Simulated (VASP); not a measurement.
LuB2Os3, 18 atoms in the cell. The cell holds a disordered packing, 18 atoms: a = 6.448 Å, b = 6.448 Å, c = 6.448 Å, α = 90.00°, β = 90.00°, γ = 90.00°. 

```yaml
Program: VASP 6.6.1
Task: single point
Functional: PBEsol
Potentials_or_basis: VASP PAW PBE potentials, release 64 (B, Lu, Os)
Cutoff: 520 eV
k_mesh: 1 × 1 × 1
Occupations: gaussian, width 0.1 eV
Spin: no spin polarisation
Dipole_correction: no
Further_INCAR_settings: ALGO = Normal; EDIFF = 1e-06; NBANDS = 98
```

Potentials or basis: VASP PAW PBE potentials, release 64 (B, Lu, Os).

The run is started by

```sh
$ cat potpaw_PBE.64/B/POTCAR potpaw_PBE.64/Lu/POTCAR potpaw_PBE.64/Os/POTCAR > POTCAR
$ mpirun -np 1 vasp_gam > vasp.out
```

Hardware: 1 thread of Intel(R) Xeon(R) Processor (Emerald Rapids), on a shared host.

Estimate the wall time of this run.

Run time: 100 s on 1 thread of Intel(R) Xeon(R) Processor (Emerald Rapids) (shared host), peak memory 0.31 GiB. Counts: scf iterations 20, k points 1.
